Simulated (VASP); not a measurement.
# AlGa2P3 (P6_3mc) in VASP: relaxation of cell and atoms with PBE

Aim: the relaxation of cell and atoms of AlGa2P3 with PBE.

Program: VASP 6.6.1. These are calculated values, not measurements. Logs are shortened: lines on timing, memory, paths and dates and some standing lists are left out, and cuts for length are marked.

**1. The cell of the first run**

Symmetry: P6_3mc, No. 186, hexagonal system. The conventional cell has a = 3.883 Å, b = 3.883 Å, c = 19.178 Å, α = 90.00°, β = 90.00°, γ = 120.00°. Within 3.1 Å of Al (site symmetry 3m) lie 4 P at 2.38 to 2.39 Å. Ga (site symmetry 3m) has 4 P at 2.38 to 2.39 Å within 3.1 Å. Within 3.1 Å of Ga (site symmetry 3m) lie 4 P at 2.38 to 2.39 Å. Within 3.1 Å of P (site symmetry 3m) lie 3 Al at 2.38 Å and 1 Ga at 2.39 Å. Within 3.1 Å of P (site symmetry 3m) lie 4 Ga at 2.38 to 2.39 Å. P (site symmetry 3m) has 3 Ga at 2.38 Å and 1 Al at 2.39 Å within 3.1 Å.

**2. Relaxation of cell and atoms, PBE**

Contents of INCAR:

```
  PREC = Accurate
  ENCUT = 500
  EDIFF = 1E-7
  ISMEAR = 0
  SIGMA = 0.02
  LREAL = False
  LASPH = True
  NELM = 120
  ALGO = Normal
  ISIF = 3
  LWAVE = False
  LCHARG = False
  GGA = PE
  IBRION = 2
  NSW = 100
  EDIFFG = -0.01
  GGA_COMPAT = False
  NELMIN = 4
  KPAR = 4
```

Contents of KPOINTS:

```
regular mesh
0
Gamma
  12 12 2
```

Contents of POSCAR:

```
AlGa2P3
1.0
    3.8831226795      0.0000000000      0.0000000000
   -1.9415613398      3.3628828865      0.0000000000
    0.0000000000      0.0000000000     19.1776970307
Al Ga P
2 4 6
Direct
    0.6666666667      0.3333333333      0.8329962980
    0.3333333333      0.6666666667      0.3329962980
    0.6666666667      0.3333333333      0.1667807533
    0.6666666667      0.3333333333      0.5000744371
    0.3333333333      0.6666666667      0.0000744371
    0.3333333333      0.6666666667      0.6667807533
    0.6666666667      0.3333333333      0.2916068122
    0.6666666667      0.3333333333      0.6247877114
    0.6666666667      0.3333333333      0.9577539980
    0.3333333333      0.6666666667      0.1247877114
    0.3333333333      0.6666666667      0.4577539980
    0.3333333333      0.6666666667      0.7916068122
```

Potentials or basis: VASP PAW PBE potentials, release 64 (Al, Ga_d, P).

On the command line:

```console
$ cat potpaw_PBE.64/Al/POTCAR potpaw_PBE.64/Ga_d/POTCAR potpaw_PBE.64/P/POTCAR > POTCAR
$ mpirun -np 4 vasp_std > vasp.out
```

OUTCAR:

```text
PREC = Accurate
   ENCUT = 500
   EDIFF = 1E-7
   ISMEAR = 0
   LREAL = False
   LASPH = True
   NELM = 120
   ISIF = 3
   GGA = PE
   IBRION = 2
   NSW = 100
   EDIFFG = -0.01
   NELMIN = 4

 ion  position               nearest neighbor table
   1  0.667  0.333  0.833-  12 2.38  12 2.38  12 2.38   9 2.39
   2  0.333  0.667  0.333-   7 2.38   7 2.38   7 2.38  11 2.39
   3  0.667  0.333  0.167-  10 2.38  10 2.38  10 2.38   7 2.39
   4  0.667  0.333  0.500-  11 2.38  11 2.38  11 2.38   8 2.39
   5  0.333  0.667  0.000-   9 2.38   9 2.38   9 2.38  10 2.39
   6  0.333  0.667  0.667-   8 2.38   8 2.38   8 2.38  12 2.39
   7  0.667  0.333  0.292-   2 2.38   2 2.38   2 2.38   3 2.39
   8  0.667  0.333  0.625-   6 2.38   6 2.38   6 2.38   4 2.39
   9  0.667  0.333  0.958-   5 2.38   5 2.38   5 2.38   1 2.39
  10  0.333  0.667  0.125-   3 2.38   3 2.38   3 2.38   5 2.39
  11  0.333  0.667  0.458-   4 2.38   4 2.38   4 2.38   2 2.39
  12  0.333  0.667  0.792-   1 2.38   1 2.38   1 2.38   6 2.39

  LATTYP: Found a hexagonal cell.
 ALAT       =     3.8831226795
 C/A-ratio  =     4.9387306592

  Lattice vectors:

 A1 = (   3.8831226795,   0.0000000000,   0.0000000000)
 A2 = (  -1.9415613398,   3.3628828865,   0.0000000000)
 A3 = (   0.0000000000,   0.0000000000,  19.1776970307)

Analysis of symmetry for initial positions (statically):
=====================================================================
 Subroutine PRICEL returns:
 Original cell was already a primitive cell.

 Routine SETGRP: Setting up the symmetry group for a
 hexagonal supercell.

 Subroutine GETGRP returns: Found 12 space group operations
 (whereof  6 operations were pure point group operations)
 out of a pool of 24 trial point group operations.

The static configuration has the point symmetry C_3v.
 The point group associated with its full space group is C_6v.

Analysis of symmetry for dynamics (positions and initial velocities):
=====================================================================
[... 204 lines left out ...]
     -0.00000      2.24192      6.38610        -0.000000     -0.000000     -0.000486
      1.94156      1.12096      3.19847        -0.000000     -0.000000     -0.004636
      1.94156      1.12096      9.59028        -0.000000      0.000000     -0.007543
     -0.00000      2.24192      0.00143         0.000000     -0.000000     -0.007543
     -0.00000      2.24192     12.78732         0.000000     -0.000000     -0.004636
      1.94156      1.12096      5.59235        -0.000000     -0.000000      0.010438
      1.94156      1.12096     11.98199        -0.000000     -0.000000      0.006982
      1.94156      1.12096     18.36752        -0.000000      0.000000     -0.004755
     -0.00000      2.24192      2.39314         0.000000      0.000000      0.006982
     -0.00000      2.24192      8.77867         0.000000      0.000000     -0.004755
     -0.00000      2.24192     15.18120         0.000000     -0.000000      0.010438
 -----------------------------------------------------------------------------------
    total drift:                               -0.000000     -0.000000      0.001849

  FREE ENERGIE OF THE ION-ELECTRON SYSTEM (eV)
  ---------------------------------------------------
  free  energy   TOTEN  =       -57.1575293584 eV

  energy  without entropy=      -57.1575293584  energy(sigma->0) =      -57.15752936

--------------------------------------- Ionic step        2  -------------------------------------------

 number of electron      87.9999983 magnetization

 Free energy of the ion-electron system (eV)
  ---------------------------------------------------
  ext. energy  EPLUGINS =         0.00000000
  ---------------------------------------------------
  free energy    TOTEN  =       -57.15754559 eV

  energy without entropy =      -57.15754559  energy(sigma->0) =      -57.15754559

 E-fermi :   4.5671     XC(G=0):  -9.4957

 val. band max:        4.4622019731   @ k =   0.0000   0.0000   0.0000
 cond. band min:       5.8822056149   @ k =   0.5000   0.0000   0.0000
 fundamental gap:      1.4200036417
 Fermi energy:         4.5671340216

 k-point     1 :       0.0000    0.0000    0.0000
  band No.  band energies     occupation
      1     -10.0719      2.00000
      2     -10.0718      2.00000
      3     -10.0338      2.00000
      4     -10.0337      2.00000
      5     -10.0122      2.00000
      6     -10.0122      2.00000
[... 1309 lines left out ...]
     51       8.2279      0.00000
     52       8.2279      0.00000

 [... further k-points ...]

------------------------ aborting loop because EDIFF is reached ----------------------------------------

  FORCE on cell =-STRESS in cart. coord.  units (eV):
  Direction    XX          YY          ZZ          XY          YZ          ZX
  --------------------------------------------------------------------------------------
  -------------------------------------------------------------------------------------
  Total        0.0303646      0.0303646      0.0009229     -0.0000000     -0.0000000      0.0000000
  in kB        0.1943196      0.1943196      0.0059062     -0.0000000     -0.0000000      0.0000000
  external PRESSURE =       0.1315151 kB  Pullay stress =       0.0000000 kB

 VOLUME and BASIS-vectors are now :
 -----------------------------------------------------------------------------
  energy-cutoff  :      500.00
  volume of cell :      250.36
      direct lattice vectors                 reciprocal lattice vectors
     3.882690817  0.000000000  0.000000000     0.257553343  0.148698492 -0.000000000
    -1.941345409  3.362508883  0.000000000    -0.000000000  0.297396984 -0.000000000
     0.000000000  0.000000000 19.176303505     0.000000000  0.000000000  0.052147694

 POSITION                                       TOTAL-FORCE (eV/Angst)
 -----------------------------------------------------------------------------------
      1.94135      1.12084     15.97377         0.000000      0.000000     -0.000003
     -0.00000      2.24167      6.38561         0.000000      0.000000     -0.000003
      1.94135      1.12084      3.19801        -0.000000      0.000000      0.002135
      1.94135      1.12084      9.58922         0.000000      0.000000     -0.002507
     -0.00000      2.24167      0.00106         0.000000     -0.000000     -0.002507
     -0.00000      2.24167     12.78617         0.000000      0.000000      0.002135
      1.94135      1.12084      5.59244         0.000000      0.000000      0.003128
      1.94135      1.12084     11.98146         0.000000     -0.000000     -0.000033
      1.94135      1.12084     18.36595         0.000000      0.000000     -0.002721
     -0.00000      2.24167      2.39330        -0.000000      0.000000     -0.000033
     -0.00000      2.24167      8.77780         0.000000      0.000000     -0.002721
     -0.00000      2.24167     15.18060         0.000000      0.000000      0.003128
 -----------------------------------------------------------------------------------
    total drift:                               -0.000000     -0.000000      0.002788

  FREE ENERGIE OF THE ION-ELECTRON SYSTEM (eV)
  ---------------------------------------------------
  free  energy   TOTEN  =       -57.1575455929 eV

  energy  without entropy=      -57.1575455929  energy(sigma->0) =      -57.15754559

 reached required accuracy - stopping structural energy minimisation
```

CONTCAR:

```text
AlGa2P3
   1.00000000000000
     3.8826908173595220    0.0000000000000064    0.0000000000000000
    -1.9413454087297499    3.3625088829153968    0.0000000000000000
     0.0000000000000000    0.0000000000000000   19.1763035047116155
  Al              Ga              P
     2     4     6
Direct
     0.6666666667000030    0.3333333332999970    0.8329950764975822
     0.3333333332999970    0.6666666667000030    0.3329950764975821
     0.6666666667000030    0.3333333332999970    0.1667690901855511
     0.6666666667000030    0.3333333332999970    0.5000554615587741
     0.3333333332999970    0.6666666667000030    0.0000554615587741
     0.3333333332999970    0.6666666667000030    0.6667690901855511
     0.6666666667000030    0.3333333332999970    0.2916330708260716
     0.6666666667000030    0.3333333332999970    0.6248052739059617
     0.6666666667000030    0.3333333332999970    0.9577420370260624
     0.3333333332999970    0.6666666667000030    0.1248052739059617
     0.3333333332999970    0.6666666667000030    0.4577420370260624
     0.3333333332999970    0.6666666667000030    0.7916330708260716

  0.00000000E+00  0.00000000E+00  0.00000000E+00
  0.00000000E+00  0.00000000E+00  0.00000000E+00
  0.00000000E+00  0.00000000E+00  0.00000000E+00
  0.00000000E+00  0.00000000E+00  0.00000000E+00
  0.00000000E+00  0.00000000E+00  0.00000000E+00
  0.00000000E+00  0.00000000E+00  0.00000000E+00
  0.00000000E+00  0.00000000E+00  0.00000000E+00
  0.00000000E+00  0.00000000E+00  0.00000000E+00
  0.00000000E+00  0.00000000E+00  0.00000000E+00
  0.00000000E+00  0.00000000E+00  0.00000000E+00
  0.00000000E+00  0.00000000E+00  0.00000000E+00
  0.00000000E+00  0.00000000E+00  0.00000000E+00
```

It took 6.7 min on 4 MPI ranks of Oxide Virtual Turin-like, shared host; peak memory 0.56 GiB.

Results:

* Free energy: -57.1575 eV
* Relaxed volume: 20.86 Å³/atom
* Relaxed cell: a = 3.883 Å, b = 3.883 Å, c = 19.176 Å, α = 90.00°, β = 90.00°, γ = 120.00°
* Space group after relaxing (to 0.1 Å): P6_3mc (No. 186)
* Energy gained by relaxing: 0.0 meV/atom
* Ionic steps: 2
* Pressure after relaxing: 0.0 GPa
* Largest force after relaxing: 0.003 eV/Å
* Band gap on the k mesh: 1.42 eV (least direct gap 1.54 eV)

Forces in eV/Å, atoms in the order of the input:
```
Al   0.000  0.000  0.000
Al   0.000  0.000  0.000
Ga   0.000  0.000  0.002
Ga   0.000  0.000 -0.003
Ga   0.000  0.000 -0.003
Ga   0.000  0.000  0.002
P    0.000  0.000  0.003
P    0.000  0.000  0.000
P    0.000  0.000 -0.003
P    0.000  0.000  0.000
P    0.000  0.000 -0.003
P    0.000  0.000  0.003
```

Final structure:
```xyz
12
Lattice="3.8827 0.0000 0.0000 -1.9413 3.3625 0.0000 0.0000 0.0000 19.1763" Properties=species:S:1:pos:R:3 pbc="T T T"
Al    1.9413    1.1208   15.9738
Al    0.0000    2.2417    6.3856
Ga    1.9413    1.1208    3.1980
Ga    1.9413    1.1208    9.5892
Ga    0.0000    2.2417    0.0011
Ga    0.0000    2.2417   12.7862
P     1.9413    1.1208    5.5924
P     1.9413    1.1208   11.9815
P     1.9413    1.1208   18.3660
P     0.0000    2.2417    2.3933
P     0.0000    2.2417    8.7778
P     0.0000    2.2417   15.1806
```

A k mesh can miss the band edges.
